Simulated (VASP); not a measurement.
## MgCO2: single point with PBE+D3(BJ)

MgCO2, a slab with vacuum:

```
CELL_PARAMETERS angstrom
3.29452 0.00000 0.00000
-1.64726 2.85314 0.00000
0.00000 0.00000 18.85000
ATOMIC_POSITIONS crystal
Mg 0.33333 0.66667 0.21220
O 0.66667 0.33333 0.21220
O 0.33333 0.66667 0.37666
C 0.33333 0.66667 0.43767
```

```
Program                : VASP 6.6.1
Task                   : single point
Functional             : PBE
Dispersion             : D3(BJ)
Potentials or basis    : VASP PAW PBE potentials, release 64 (Mg, O, C)
Cutoff                 : 520 eV
k mesh                 : 9 × 9 × 1
Occupations            : gaussian, width 0.05 eV
Spin                   : no spin polarisation
Dipole correction      : yes
Further INCAR settings : ALGO = Normal; EDIFF = 1e-06; NBANDS = 17; NELMDL = -8
```

* Largest force: 0.718 eV/Å
* Band gap on the k mesh: 1.71 eV (least direct gap 1.81 eV)
* Dispersion energy per atom: -0.085 eV

Forces in eV/Å, atoms in the order of the input:
```
Mg   0.000  0.000  0.042
O    0.000  0.000  0.002
O    0.000  0.000  0.675
C    0.000  0.000 -0.718
```

Levels at points of the mesh, in eV from the valence-band top:
```csv
k point,band 7,band 8,band 9,band 10,band 11,band 12
"(0.00, 0.00, 0.00)",-0.89,-0.32,-0.32,3.65,4.01,4.01
```

Run time: 70 s on 1 thread of Intel Xeon 8481C (shared host), peak memory 0.33 GiB.
